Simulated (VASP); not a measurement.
# C in VASP: single point with PBEsol+D3(BJ)

Aim: the single point of C with PBEsol+D3(BJ).

Everything below comes from runs of VASP 6.6.1. Logs are shortened: lines on timing, memory, paths and dates and some standing lists are left out, and cuts for length are marked.

## 1. The cell of the first run

The cell holds a slab with vacuum, 2 atoms: a = 2.458 Å, b = 2.458 Å, c = 22.979 Å, α = 90.00°, β = 90.00°, γ = 120.00°.

## 2. Single point, PBEsol+D3(BJ)

The input, INCAR:

```
ALGO = Normal ; DIPOL = 0.5 0.5 0.699
EDIFF = 1E-6 ; ENCUT = 520
GGA = PS ; GGA_COMPAT = False
IDIPOL = 3 ; ISIF = 2
ISMEAR = 0 ; IVDW = 12
LASPH = True ; LCHARG = False
LDIPOL = True ; LREAL = False
LWAVE = False ; NBANDS = 11
NELM = 120 ; NELMDL = -8
PREC = Accurate ; SIGMA = 0.04
```

The input, KPOINTS:

```
k-points
0
Gamma
  24 24 1
```

The input, POSCAR:

```
C
1.0
    2.4583702788      0.0000000000      0.0000000000
   -1.2291851394      2.1290111133      0.0000000000
    0.0000000000      0.0000000000     22.9788689159
C
2
Direct
    0.6666666667      0.3333333333      0.6987261957
    0.0000000000      1.0000000000      0.6986542746
```

Potentials or basis: VASP PAW PBE potentials, release 64 (C).

On the command line:

```bash
$ cat potpaw_PBE.64/C/POTCAR > POTCAR
$ mpirun -np 1 vasp_std > vasp.out
```

OUTCAR:

```text
EDIFF = 1E-6
   ENCUT = 520
   GGA = PS
   ISIF = 2
   ISMEAR = 0
   IVDW = 12
   LASPH = True
   LREAL = False
   NELM = 120
   NELMDL = -8
   PREC = Accurate
 IVDW          = 12

 ion  position               nearest neighbor table
   1  0.667  0.333  0.699-   2 1.42   2 1.42   2 1.42
   2  0.000  0.000  0.699-   1 1.42   1 1.42   1 1.42

  LATTYP: Found a hexagonal cell.
 ALAT       =     2.4583702788
 C/A-ratio  =     9.3471960323

  Lattice vectors:

 A1 = (   2.4583702788,   0.0000000000,   0.0000000000)
 A2 = (  -1.2291851394,   2.1290111133,   0.0000000000)
 A3 = (   0.0000000000,   0.0000000000,  22.9788689159)

Analysis of symmetry for initial positions (statically):
=====================================================================
 Subroutine PRICEL returns:
 Original cell was already a primitive cell.

 Routine SETGRP: Setting up the symmetry group for a
 hexagonal supercell.

 Subroutine GETGRP returns: Found 12 space group operations
 (whereof  6 operations were pure point group operations)
 out of a pool of 24 trial point group operations.

The static configuration has the point symmetry C_3v.
 The point group associated with its full space group is D_3d.

Analysis of symmetry for dynamics (positions and initial velocities):
=====================================================================
 Subroutine PRICEL returns:
 Original cell was already a primitive cell.

 Routine SETGRP: Setting up the symmetry group for a
 hexagonal supercell.

 Subroutine GETGRP returns: Found 12 space group operations
 (whereof  6 operations were pure point group operations)
 out of a pool of 24 trial point group operations.

The dynamic configuration has the point symmetry C_3v.
 The point group associated with its full space group is D_3d.

 Subroutine INISYM returns: Found 12 space group operations
 (whereof  6 operations are pure point group operations),
 and found     1 'primitive' translations

----------------------------------------------------------------------------------------

                                     Primitive cell

  volume of cell :     120.2690

  direct lattice vectors                    reciprocal lattice vectors
     2.458370279  0.000000000  0.000000000     0.406773548  0.234850817  0.000000000
    -1.229185139  2.129011113  0.000000000     0.000000000  0.469701635  0.000000000
     0.000000000  0.000000000 22.978868916     0.000000000  0.000000000  0.043518243

  length of vectors
     2.458370279  2.458370279 22.978868916     0.469701635  0.469701635  0.043518243

  position of ions in fractional coordinates (direct lattice)
     0.666666667  0.333333333  0.698726196
     0.000000000  0.000000000  0.698654275

  ion indices of the primitive-cell ions
   primitive index   ion index
                 1           1
                 2           2

----------------------------------------------------------------------------------------

 KPOINTS: k-points

Automatic generation of k-mesh.
 Grid dimensions read from file:
 generate k-points for:   24   24    1

 Generating k-lattice:

  Cartesian coordinates                     Fractional coordinates (reciprocal lattice)
     0.016948898  0.009785451  0.000000000     0.041666667  0.000000000  0.000000000
     0.000000000  0.019570901  0.000000000     0.000000000  0.041666667  0.000000000
     0.000000000  0.000000000  0.043518243     0.000000000  0.000000000  1.000000000

  Length of vectors
     0.019570901  0.019570901  0.043518243

  Shift w.r.t. Gamma in fractional coordinates (k-lattice)
     0.000000000  0.000000000  0.000000000

 Subroutine IBZKPT returns following result:
 ===========================================

 Found     61 irreducible k-points:

 Following reciprocal coordinates:
            Coordinates               Weight
  0.000000  0.000000  0.000000      1.000000
  0.041667  0.000000  0.000000      6.000000
  0.083333  0.000000  0.000000      6.000000
  0.125000  0.000000  0.000000      6.000000
  0.166667  0.000000  0.000000      6.000000
  0.208333  0.000000  0.000000      6.000000
[... 16 lines left out ...]
  0.416667  0.041667  0.000000     12.000000
  0.458333  0.041667  0.000000     12.000000
 [... further k-points ...]
   k-points           NKPTS =     61   k-points in BZ     NKDIM =     61   number of bands    NBANDS=     11
   number of dos      NEDOS =    301   number of ions     NIONS =      2
   total plane-waves  NPLWV =  58320
   dimension x,y,z NGX =    18 NGY =   18 NGZ =  180
   dimension x,y,z NGXF=    36 NGYF=   36 NGZF=  360
   ions per type =               2
   NGX,Y,Z   is equivalent  to a cutoff of  12.17, 12.17, 13.02 a.u.
   NGXF,Y,Z  is equivalent  to a cutoff of  24.34, 24.34, 26.05 a.u.
 SYSTEM =  unknown system
   PREC   = accura    normal or accurate (medium, high low for compatibility)
   ISTART =      0    job   : 0-new  1-cont  2-samecut
   ICHARG =      2    charge: 1-file 2-atom 10-const
   ISPIN  =      1    spin polarized calculation?
   LNONCOLLINEAR =      F non collinear calculations
   LSORBIT =      F    spin-orbit coupling
   LASPH  =      T    aspherical Exc in radial PAW
   ENCUT  =  520.0 eV  38.22 Ry    6.18 a.u.   4.57  4.57 42.73*2*pi/ulx,y,z
   NELM   =    120;   NELMIN=  2; NELMDL= -8     # of ELM steps
   EDIFF  = 0.1E-05   stopping-criterion for ELM
   LREAL  =      F    real-space projection
   EDIFFG = 0.1E-04   stopping-criterion for IOM
   NSW    =      0    number of steps for IOM
   IBRION =     -1    ionic relax: 0-MD 1-quasi-New 2-CG
   NFREE  =      0    steps in history (QN), initial steepest desc. (CG)
   ISIF   =      2    stress and relaxation
   ISYM   =      2    0-nonsym 1-usesym 2-fastsym
   POTIM  = 0.5000    time-step for ionic-motion
   TEBEG  =    0.0;   TEEND  =   0.0 temperature during run
   PSTRESS=    0.0 pullay stress
   NELECT =       8.0000    total number of electrons
   NUPDOWN=      -1.0000    fix difference up-down
   EMIN   =  10.00;   EMAX   =-10.00  energy-range for DOS
   EFERMI =   0.00;   METHOD = LEGACY
   ISMEAR =     0;   SIGMA  =   0.04  broadening in eV -4-tet -1-fermi 0-gaus
   EFERMI_NEDOS =   21; number of points for ismear=-14 and -15
   IALGO  =     38    algorithm
   IMIX   =      4    mixing-type and parameters
     AMIX     =   0.40;   BMIX     =  1.00
     AMIX_MAG =   1.60;   BMIX_MAG =  1.00
  volume/ion in A,a.u.               =      60.13       405.81
  Fermi-wavevector in a.u.,A,eV,Ry     =   0.663316  1.253485  5.986394  0.439988
  Thomas-Fermi vector in A             =   1.736657
   LORBIT       =      0    0 simple, 1 ext, 2 COOP (PROOUT), +10 PAW based schemes
   GGA     = PS    functional components
   LHFCALC =     F    Hartree Fock is set to
   AEXX    =    0.0000 exact exchange contribution
   IVDW    =    12    specifies the selected vdW correction
   LEPSILON=     F    determine dielectric tensor
   LRPA    =     F    only Hartree local field effects (RPA)
 non-spin polarized calculation
 Gauss-broadening in eV      SIGMA  =   0.04
  energy-cutoff  :      520.00
  volume of cell :      120.27
 maximum number of plane-waves:      3288
   NGX =  9   NGY =  9   NGZ = 85

 dipolmoment           0.000000      0.000000     -0.000000 electrons x Angstroem

 number of electron       7.9999997 magnetization

 dipolmoment           0.000000      0.000000      0.000001 electrons x Angstroem

 Free energy of the ion-electron system (eV)
  ---------------------------------------------------
  ext. energy  EPLUGINS =         0.00000000
  ---------------------------------------------------
  free energy    TOTEN  =       -19.28327876 eV

  energy without entropy =      -19.28312204  energy(sigma->0) =      -19.28320040

 E-fermi :  -2.9878     XC(G=0):  -1.8882

 val. band max:       -2.9878345121   @ k =   0.3333   0.3333   0.0000
 cond. band min:      -2.9878344852   @ k =   0.3333   0.3333   0.0000
 fundamental gap:      0.0000000269
 Fermi energy:        -2.9878344985

 k-point     1 :       0.0000    0.0000    0.0000
  band No.  band energies     occupation
      1     -22.5465      2.00000
      2     -10.6993      2.00000
      3      -5.9905      2.00000
      4      -5.9905      2.00000
      5       0.3880      0.00000
      6       1.1692      0.00000
      7       1.4108      0.00000
      8       2.0713      0.00000
      9       2.4243      0.00000
     10       4.1005      0.00000
     11       5.3555      0.00000

 k-point     2 :       0.0417    0.0000    0.0000
  band No.  band energies     occupation
      1     -22.5053      2.00000
      2     -10.6497      2.00000
      3      -6.1602      2.00000
      4      -6.0814      2.00000
      5       0.4439      0.00000
      6       1.2261      0.00000
      7       1.4683      0.00000
      8       2.1284      0.00000
      9       2.4813      0.00000
     10       3.6987      0.00000
     11       4.1566      0.00000

 k-point     3 :       0.0833    0.0000    0.0000
  band No.  band energies     occupation
      1     -22.3815      2.00000
      2     -10.5014      2.00000
      3      -6.6436      2.00000
      4      -6.3351      2.00000
      5       0.6116      0.00000
      6       1.3966      0.00000
      7       1.6408      0.00000
      8       2.2996      0.00000
      9       2.6523      0.00000
     10       3.8687      0.00000
     11       4.3248      0.00000
[... 267 lines left out ...]
 k-point    23 :       0.4167    0.0417    0.0000
  band No.  band energies     occupation
      1     -18.1210      2.00000
      2     -15.2030      2.00000
      3      -9.4615      2.00000
      4      -5.8661      2.00000
      5      -0.6611      0.00000
      6       4.6759      0.00000
      7       6.5607      0.00000
      8       7.4283      0.00000
      9       7.7930      0.00000
     10       8.3775      0.00000
     11       8.7511      0.00000

 k-point    24 :       0.4583    0.0417    0.0000
  band No.  band energies     occupation
      1     -17.3824      2.00000
      2     -16.0630      2.00000
      3      -9.5440      2.00000
      4      -5.4001      2.00000
      5      -1.2546      0.00000
      6       4.6366      0.00000
      7       7.7476      0.00000
      8       8.6193      0.00000
      9       9.0233      0.00000
     10       9.0613      0.00000
     11       9.5780      0.00000

 [... further k-points ...]

------------------------ aborting loop because EDIFF is reached ----------------------------------------

 vacuum level on the upper side and lower side of the slab       (xc-potential included)        -0.009        -0.010

 Edisp (eV)   -0.09823

 E8    (eV) :    -0.0506

  FORCE on cell =-STRESS in cart. coord.  units (eV):
  Direction    XX          YY          ZZ          XY          YZ          ZX
  --------------------------------------------------------------------------------------
  -------------------------------------------------------------------------------------
  Total       0.12140     0.12140    -0.01050     0.00000     0.00000     0.00000
  in kB       1.61724     1.61724    -0.13985     0.00000     0.00000     0.00000
  external pressure =        1.03 kB  Pullay stress =        0.00 kB

 VOLUME and BASIS-vectors are now :
 -----------------------------------------------------------------------------
  energy-cutoff  :      520.00
  volume of cell :      120.27
      direct lattice vectors                 reciprocal lattice vectors
     2.458370279  0.000000000  0.000000000     0.406773548  0.234850817  0.000000000
    -1.229185139  2.129011113  0.000000000     0.000000000  0.469701635  0.000000000
     0.000000000  0.000000000 22.978868916     0.000000000  0.000000000  0.043518243

 POSITION                                       TOTAL-FORCE (eV/Angst)
 -----------------------------------------------------------------------------------
      1.22919      0.70967     16.05594        -0.000000     -0.000000     -0.027948
      0.00000      0.00000     16.05428         0.000000      0.000000      0.027948
 -----------------------------------------------------------------------------------
    total drift:                               -0.000000      0.000000      0.000005

  FREE ENERGIE OF THE ION-ELECTRON SYSTEM (eV)
  ---------------------------------------------------
  free  energy   TOTEN  =       -19.3815068922 eV

  energy  without entropy=      -19.3813501729  energy(sigma->0) =      -19.38142853

 vacuum level on the upper side and lower side of the slab         1.307         1.307
```

It took 2.1 min on 1 thread of Intel Xeon 8481C, shared host; peak memory 0.26 GiB.

Results:

* Free energy: -19.3815 eV
* Largest force: 0.028 eV/Å
* Band gap on the k mesh: zero (filled and empty bands touch)
* Dispersion energy per atom: -0.049 eV

Forces in eV/Å, atoms in the order of the input:
```
C    0.000  0.000 -0.028
C    0.000  0.000  0.028
```

Caveat: the PAW data sets were made with another functional, which shifts forces and pressure a little.
